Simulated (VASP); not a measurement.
Input of a VASP 6.6.1 run:

POSCAR

```
NiO
1.0
    0.0000000000      2.0859016414      2.0859016414
    2.0859016414      0.0000000000      2.0859016414
    2.0859016414      2.0859016414      0.0000000000
Ni O
1 1
Direct
    0.0000000000      0.0000000000      0.0000000000
    0.5000000000      0.5000000000      0.5000000000
```

Contents of INCAR.step1:

```
ALGO = Normal ; EDIFF = 1E-5
ENCUT = 770 ; GGA = PE
GGA_COMPAT = F ; ISMEAR = 1
ISPIN = 2 ; LASPH = T
LCHARG = F ; LDAU = T
LDAUJ = 0 0 ; LDAUL = 2 -1
LDAUTYPE = 2 ; LDAUU = 5 0
LMAXMIX = 4 ; LREAL = F
LWAVE = T ; MAGMOM = 1 0
NBANDS = 23 ; NELM = 200
PREC = Accurate ; SIGMA = 0.1
```

INCAR.step2

```
ALGO = Normal ; EDIFF = 1E-6
ENCUT = 770 ; GGA_COMPAT = F
ISIF = 2 ; ISMEAR = 1
ISPIN = 2 ; ISTART = 1
IVDW = 12 ; LASPH = T
LCHARG = F ; LDAU = T
LDAUJ = 0 0 ; LDAUL = 2 -1
LDAUPRINT = 1 ; LDAUTYPE = 2
LDAUU = 5 0 ; LMAXMIX = 4
LMIXTAU = T ; LORBIT = 11
LREAL = F ; LWAVE = F
MAGMOM = 1 0 ; METAGGA = R2SCAN
NBANDS = 23 ; NELM = 200
PREC = Accurate ; SIGMA = 0.1
VDW_A1 = 0.49484001 ; VDW_A2 = 5.73083694
VDW_S6 = 1.0 ; VDW_S8 = 0.78981345
```

Contents of KPOINTS:

```
k-points
0
Gamma
  11 11 11
```

Potentials or basis: VASP PAW PBE potentials, release 64 (Ni_sv_GW, O).

Run with:

```bash
$ cat potpaw_PBE.64/Ni_sv_GW/POTCAR potpaw_PBE.64/O/POTCAR > POTCAR
$ cp INCAR.step1 INCAR
$ mpirun -np 1 vasp_std > vasp.out
$ cp INCAR.step2 INCAR
$ mpirun -np 1 vasp_std > vasp.out
```

Task: Predict the net moment.

Result: 2.00 μB per cell.

Task: Estimate the site moments.

Result: Ni +1.81; O +0.16 μB.

Task: What does it give for the band gap on the k mesh?

Result: 2.96 eV (least direct gap 4.38 eV).

Eigenvalues of the final occupation matrices:
```csv
site,spin,trace,eigenvalues
site 1 d,1,4.77,0.94 0.94 0.94 0.97 0.97
site 1 d,2,2.97,0.08 0.08 0.94 0.94 0.94
```

Caveat: an odd mesh through Γ misses points on the zone boundary, where band edges can lie; a cell with one magnetic atom can't hold antiferromagnetic order, which such compounds often take. The state reached can hang on the start; a lower one may exist.

The r2SCAN+D3(BJ)+U single point behind this (2 atoms in its input) took 8.3 min (wall time) on one MPI rank of AMD EPYC 7R43 (Zen 3). The host was shared with other jobs, which can slow a run.
